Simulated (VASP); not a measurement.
# CoSi (NiAs type) (P6_3/mmc) in VASP: single point with PBE

Aim: the single point of CoSi (NiAs type) with PBE.

Everything below comes from runs of VASP 6.6.1. Logs are shortened: lines on timing, memory, paths and dates and some standing lists are left out, and cuts for length are marked.

**1. The cell of the first run**

Symmetry: P6_3/mmc, No. 194, hexagonal system. The conventional cell has a = 2.288 Å, b = 2.288 Å, c = 6.526 Å, α = 90.00°, β = 90.00°, γ = 120.00°. Within 2.8 Å of Co (site symmetry -3m) lie 6 Si at 2.10 Å and 6 Co at 2.29 Å. Within 2.8 Å of Si (site symmetry -6m2) lie 6 Co at 2.10 Å and 6 Si at 2.29 Å.

**2. Single point, PBE**

File INCAR:

```
SYSTEM = CoSi
  PREC = Accurate
  ENCUT = 520
  EDIFF = 1E-6
  ISMEAR = -1
  SIGMA = 0.05
  LREAL = .FALSE.
  LASPH = .TRUE.
  NELM = 100
  ALGO = Normal
  ISIF = 2
  LWAVE = .FALSE.
  LCHARG = .TRUE.
  GGA = PE
  LELF = .TRUE.
  LVHAR = .TRUE.
  NBANDS = 21
```

File KPOINTS:

```
regular mesh
0
G
  13 13 7
  0 0 0
```

File POSCAR:

```
CoSi
1.0
    2.2876464111      0.0000000000      0.0000000000
   -1.1438232056      1.9811599069      0.0000000000
    0.0000000000      0.0000000000      6.5262738451
Co Si
2 2
Direct
    0.0000000000      0.0000000000      0.0000000000
    0.0000000000      0.0000000000      0.5000000000
    0.3333333333      0.6666666667      0.2500000000
    0.6666666667      0.3333333333      0.7500000000
```

Potentials or basis: VASP PAW PBE potentials, release 64 (Co, Si).

Run with:

```bash
cat potpaw_PBE.64/Co/POTCAR potpaw_PBE.64/Si/POTCAR > POTCAR
mpirun -np 1 vasp_std > vasp.out
```

OUTCAR:

```text
SYSTEM = CoSi
   PREC = Accurate
   ENCUT = 520
   EDIFF = 1E-6
   ISMEAR = -1
   LREAL = .FALSE.
   LASPH = .TRUE.
   NELM = 100
   ISIF = 2
   GGA = PE

 ion  position               nearest neighbor table
   1  0.000  0.000  0.000-   3 2.10   4 2.10   4 2.10   3 2.10   4 2.10   3 2.10   3 3.10   4 3.10
                             3 3.10   4 3.10   3 3.10   4 3.10
   2  0.000  0.000  0.500-   3 2.10   4 2.10   4 2.10   3 2.10   4 2.10   3 2.10   3 3.10   4 3.10
                             3 3.10   4 3.10   3 3.10   4 3.10
   3  0.333  0.667  0.250-   1 2.10   2 2.10   1 2.10   2 2.10   1 2.10   2 2.10   1 3.10   2 3.10
                             1 3.10   2 3.10   1 3.10   2 3.10
   4  0.667  0.333  0.750-   1 2.10   2 2.10   1 2.10   2 2.10   1 2.10   2 2.10   1 3.10   2 3.10
                             1 3.10   2 3.10   1 3.10   2 3.10

  LATTYP: Found a hexagonal cell.
 ALAT       =     2.2876464111
 C/A-ratio  =     2.8528332934

  Lattice vectors:

 A1 = (   2.2876464111,   0.0000000000,   0.0000000000)
 A2 = (  -1.1438232056,   1.9811599069,   0.0000000000)
 A3 = (   0.0000000000,   0.0000000000,   6.5262738451)

Analysis of symmetry for initial positions (statically):
=====================================================================
 Subroutine PRICEL returns:
 Original cell was already a primitive cell.

 Routine SETGRP: Setting up the symmetry group for a
 hexagonal supercell.

 Subroutine GETGRP returns: Found 24 space group operations
 (whereof 12 operations were pure point group operations)
 out of a pool of 24 trial point group operations.

The static configuration has the point symmetry D_3d.
 The point group associated with its full space group is D_6h.

Analysis of symmetry for dynamics (positions and initial velocities):
=====================================================================
 Subroutine PRICEL returns:
 Original cell was already a primitive cell.

 Routine SETGRP: Setting up the symmetry group for a
 hexagonal supercell.

 Subroutine GETGRP returns: Found 24 space group operations
 (whereof 12 operations were pure point group operations)
 out of a pool of 24 trial point group operations.

The dynamic configuration has the point symmetry D_3d.
 The point group associated with its full space group is D_6h.

 Subroutine INISYM returns: Found 24 space group operations
 (whereof 12 operations are pure point group operations),
 and found     1 'primitive' translations

----------------------------------------------------------------------------------------

                                     Primitive cell

  volume of cell :      29.5783

  direct lattice vectors                    reciprocal lattice vectors
     2.287646411  0.000000000  0.000000000     0.437130491  0.252377407  0.000000000
    -1.143823206  1.981159907  0.000000000     0.000000000  0.504754814  0.000000000
     0.000000000  0.000000000  6.526273845     0.000000000  0.000000000  0.153226791

  length of vectors
     2.287646411  2.287646411  6.526273845     0.504754814  0.504754814  0.153226791

  position of ions in fractional coordinates (direct lattice)
     0.000000000  0.000000000  0.000000000
     0.000000000  0.000000000  0.500000000
     0.333333333  0.666666667  0.250000000
     0.666666667  0.333333333  0.750000000

  ion indices of the primitive-cell ions
   primitive index   ion index
                 1           1
                 2           2
                 3           3
                 4           4

----------------------------------------------------------------------------------------

 KPOINTS: regular mesh

Automatic generation of k-mesh.
 Grid dimensions read from file:
 generate k-points for:   13   13    7

 Generating k-lattice:

  Cartesian coordinates                     Fractional coordinates (reciprocal lattice)
     0.033625422  0.019413647  0.000000000     0.076923077 -0.000000000  0.000000000
     0.000000000  0.038827293  0.000000000     0.000000000  0.076923077  0.000000000
     0.000000000  0.000000000  0.021889542     0.000000000  0.000000000  0.142857143

  Length of vectors
     0.038827293  0.038827293  0.021889542

  Shift w.r.t. Gamma in fractional coordinates (k-lattice)
     0.000000000  0.000000000  0.000000000

 Subroutine IBZKPT returns following result:
 ===========================================

 Found     84 irreducible k-points:

 Following reciprocal coordinates:
            Coordinates               Weight
  0.000000  0.000000  0.000000      1.000000
  0.076923  0.000000  0.000000      6.000000
  0.153846  0.000000  0.000000      6.000000
  0.230769  0.000000  0.000000      6.000000
  0.307692  0.000000  0.000000      6.000000
  0.384615  0.000000  0.000000      6.000000
[... 16 lines left out ...]
  0.076923  0.000000  0.142857     12.000000
  0.153846  0.000000  0.142857     12.000000
 [... further k-points ...]
   k-points           NKPTS =     84   k-points in BZ     NKDIM =     84   number of bands    NBANDS=     21
   number of dos      NEDOS =    301   number of ions     NIONS =      4
   total plane-waves  NPLWV =  16200
   dimension x,y,z NGX =    18 NGY =   18 NGZ =   50
   dimension x,y,z NGXF=    36 NGYF=   36 NGZF=  100
   ions per type =               2   2
   NGX,Y,Z   is equivalent  to a cutoff of  13.08, 13.08, 12.74 a.u.
   NGXF,Y,Z  is equivalent  to a cutoff of  26.16, 26.16, 25.47 a.u.
 SYSTEM =  CoSi
   PREC   = accura    normal or accurate (medium, high low for compatibility)
   ISTART =      0    job   : 0-new  1-cont  2-samecut
   ICHARG =      2    charge: 1-file 2-atom 10-const
   ISPIN  =      1    spin polarized calculation?
   LNONCOLLINEAR =      F non collinear calculations
   LSORBIT =      F    spin-orbit coupling
   LASPH  =      T    aspherical Exc in radial PAW
   ENCUT  =  520.0 eV  38.22 Ry    6.18 a.u.   4.25  4.25 12.13*2*pi/ulx,y,z
   NELM   =    100;   NELMIN=  2; NELMDL= -5     # of ELM steps
   EDIFF  = 0.1E-05   stopping-criterion for ELM
   LREAL  =      F    real-space projection
   EDIFFG = 0.1E-04   stopping-criterion for IOM
   NSW    =      0    number of steps for IOM
   IBRION =     -1    ionic relax: 0-MD 1-quasi-New 2-CG
   NFREE  =      0    steps in history (QN), initial steepest desc. (CG)
   ISIF   =      2    stress and relaxation
   ISYM   =      2    0-nonsym 1-usesym 2-fastsym
   POTIM  = 0.5000    time-step for ionic-motion
   TEBEG  =    0.0;   TEEND  =   0.0 temperature during run
   PSTRESS=    0.0 pullay stress
   NELECT =      26.0000    total number of electrons
   NUPDOWN=      -1.0000    fix difference up-down
   EMIN   =  10.00;   EMAX   =-10.00  energy-range for DOS
   EFERMI =   0.00;   METHOD = LEGACY
   ISMEAR =    -1;   SIGMA  =   0.05  broadening in eV -4-tet -1-fermi 0-gaus
   EFERMI_NEDOS =   21; number of points for ismear=-14 and -15
   IALGO  =     38    algorithm
   IMIX   =      4    mixing-type and parameters
     AMIX     =   0.40;   BMIX     =  1.00
     AMIX_MAG =   1.60;   BMIX_MAG =  1.00
  volume/ion in A,a.u.               =       7.39        49.90
  Fermi-wavevector in a.u.,A,eV,Ry     =   1.568224  2.963513 33.461160  2.459326
  Thomas-Fermi vector in A             =   2.670287
   LORBIT       =      0    0 simple, 1 ext, 2 COOP (PROOUT), +10 PAW based schemes
   GGA     = PE    functional components
   LHFCALC =     F    Hartree Fock is set to
   AEXX    =    0.0000 exact exchange contribution
   IVDW    =     0    specifies the selected vdW correction
   LEPSILON=     F    determine dielectric tensor
   LRPA    =     F    only Hartree local field effects (RPA)
 non-spin polarized calculation
  energy-cutoff  :      520.00
  volume of cell :       29.58
 maximum number of plane-waves:       823
 NGX is ok and might be reduce to    18
   NGX =  9   NGY =  9   NGZ = 25

 number of electron      25.9999996 magnetization

 Free energy of the ion-electron system (eV)
  ---------------------------------------------------
  ext. energy  EPLUGINS =         0.00000000
  ---------------------------------------------------
  free energy    TOTEN  =       -19.40320418 eV

  energy without entropy =      -19.38039102  energy(sigma->0) =      -19.39179760

 E-fermi :  19.5772     XC(G=0): -14.9573

 val. band max:       19.5716289204   @ k =   0.3846   0.0769   0.2857
 cond. band min:      19.5897325849   @ k =   0.4615   0.0769   0.0000
 fundamental gap:      0.0181036646
 Fermi energy:        19.5772081621

 k-point     1 :       0.0000    0.0000    0.0000
  band No.  band energies     occupation
      1       1.4474      2.00000
      2       3.4613      2.00000
      3       7.8461      2.00000
      4      12.4213      2.00000
      5      14.5485      2.00000
      6      15.0716      2.00000
[... 13 lines left out ...]
     20      35.0246      0.00000
     21      36.2181      0.00000

 k-point     2 :       0.0769    0.0000    0.0000
  band No.  band energies     occupation
      1       1.6703      2.00000
      2       3.6392      2.00000
      3       8.0921      2.00000
      4      12.5969      2.00000
      5      14.3395      2.00000
      6      15.1544      2.00000
[... 13 lines left out ...]
     20      33.9587      0.00000
     21      36.0819      0.00000

 k-point     3 :       0.1538    0.0000    0.0000
  band No.  band energies     occupation
      1       2.3307      2.00000
      2       4.1674      2.00000
      3       8.8053      2.00000
      4      13.0606      2.00000
      5      13.8907      2.00000
      6      15.3654      2.00000
[... 13 lines left out ...]
     20      32.8219      0.00000
     21      34.9328      0.00000

 k-point     4 :       0.2308    0.0000    0.0000
  band No.  band energies     occupation
      1       3.4036      2.00000
      2       5.0287      2.00000
      3       9.9002      2.00000
      4      13.4287      2.00000
      5      13.5787      2.00000
      6      15.1329      2.00000
[... 13 lines left out ...]
     20      31.9467      0.00000
     21      32.4725      0.00000

 k-point     5 :       0.3077    0.0000    0.0000
  band No.  band energies     occupation
      1       4.8462      2.00000
      2       6.1882      2.00000
      3      11.1691      2.00000
      4      13.0800      2.00000
      5      13.6732      2.00000
      6      14.4342      2.00000
[... 13 lines left out ...]
     20      30.8041      0.00000
     21      31.3238      0.00000

 k-point     6 :       0.3846    0.0000    0.0000
  band No.  band energies     occupation
      1       6.5810      2.00000
      2       7.5736      2.00000
      3      12.0651      2.00000
      4      12.7947      2.00000
      5      13.0107      2.00000
      6      13.7252      2.00000
[... 13 lines left out ...]
     20      30.7693      0.00000
     21      30.9494      0.00000

 k-point     7 :       0.4615    0.0000    0.0000
  band No.  band energies     occupation
      1       8.3190      2.00000
      2       9.0106      2.00000
      3      11.0824      2.00000
      4      12.2214      2.00000
      5      12.3816      2.00000
      6      13.1502      2.00000
[... 13 lines left out ...]
     20      29.7055      0.00000
     21      30.7347      0.00000
[... 291 lines left out ...]
      1       9.9356      2.00000
      2      10.6310      2.00000
      3      11.2028      2.00000
      4      12.5318      2.00000
      5      13.2177      2.00000
      6      13.3001      2.00000
[... 13 lines left out ...]
     20      27.4701      0.00000
     21      29.9934      0.00000

 k-point    21 :       0.3077    0.3077    0.0000
  band No.  band energies     occupation
      1      10.3781      2.00000
      2      10.6819      2.00000
      3      11.9802      2.00000
      4      12.6767      2.00000
      5      12.8097      2.00000
      6      13.6473      2.00000
[... 13 lines left out ...]
     20      26.7306      0.00000
     21      30.6689      0.00000

 k-point    22 :       0.0000    0.0000    0.1429
  band No.  band energies     occupation
      1       1.5157      2.00000
      2       3.2975      2.00000
      3       8.1021      2.00000
      4      12.1572      2.00000
      5      14.6043      2.00000
      6      15.0546      2.00000
[... 13 lines left out ...]
     20      34.9369      0.00000
     21      36.2658      0.00000

 k-point    23 :       0.0769    0.0000    0.1429
  band No.  band energies     occupation
      1       1.7376      2.00000
      2       3.4812      2.00000
      3       8.3401      2.00000
      4      12.3233      2.00000
      5      14.4294      2.00000
      6      15.1264      2.00000
[... 13 lines left out ...]
     20      33.8884      0.00000
     21      36.1130      0.00000

 k-point    24 :       0.1538    0.0000    0.1429
  band No.  band energies     occupation
      1       2.3951      2.00000
      2       4.0259      2.00000
      3       9.0291      2.00000
      4      12.7408      2.00000
      5      14.0724      2.00000
      6      15.2887      2.00000
[... 13 lines left out ...]
     20      32.7177      0.00000
     21      34.9556      0.00000

 [... further k-points ...]
[... 5 lines left out ...]
  --------------------------------------------------------------------------------------
  -------------------------------------------------------------------------------------
  Total       38.8693476     38.8693476     39.2520361     -0.0000000      0.0000000      0.0000000
  in kB     2105.4460177   2105.4460177   2126.1752049     -0.0000001      0.0000000      0.0000000
  external PRESSURE =    2112.3557468 kB  Pullay stress =       0.0000000 kB

 VOLUME and BASIS-vectors are now :
 -----------------------------------------------------------------------------
  energy-cutoff  :      520.00
  volume of cell :       29.58
      direct lattice vectors                 reciprocal lattice vectors
     2.287646411  0.000000000  0.000000000     0.437130491  0.252377407  0.000000000
    -1.143823206  1.981159907  0.000000000     0.000000000  0.504754814  0.000000000
     0.000000000  0.000000000  6.526273845     0.000000000  0.000000000  0.153226791

 POSITION                                       TOTAL-FORCE (eV/Angst)
 -----------------------------------------------------------------------------------
      0.00000      0.00000      0.00000        -0.000000      0.000000      0.000000
      0.00000      0.00000      3.26314        -0.000000      0.000000      0.000000
     -0.00000      1.32077      1.63157        -0.000000      0.000000     -0.000000
      1.14382      0.66039      4.89471         0.000000     -0.000000     -0.000000
 -----------------------------------------------------------------------------------
    total drift:                                0.000000      0.000000      0.000000

  FREE ENERGIE OF THE ION-ELECTRON SYSTEM (eV)
  ---------------------------------------------------
  free  energy   TOTEN  =       -19.4032041784 eV

  energy  without entropy=      -19.3803910166  energy(sigma->0) =      -19.39179760
```

It took 93 s on 1 thread of Intel Xeon 8259CL, shared host; peak memory 0.17 GiB.

Results:

| Property | Result |
| --- | --- |
| Free energy | -19.4032 eV |
| Pressure | 211.2 GPa |
| Band gap on the k mesh | zero (bands 13 and 14 overlap by 2.32 eV) |

Stress tensor (GPa, compression positive):
```
210.54   0.00   0.00
  0.00 210.54   0.00
  0.00   0.00 212.62
```

Caveat: the cell stands under pressure; the run has no spin polarisation. Spin polarisation is off, so any magnetic state and its effect on volume and gap are missing.
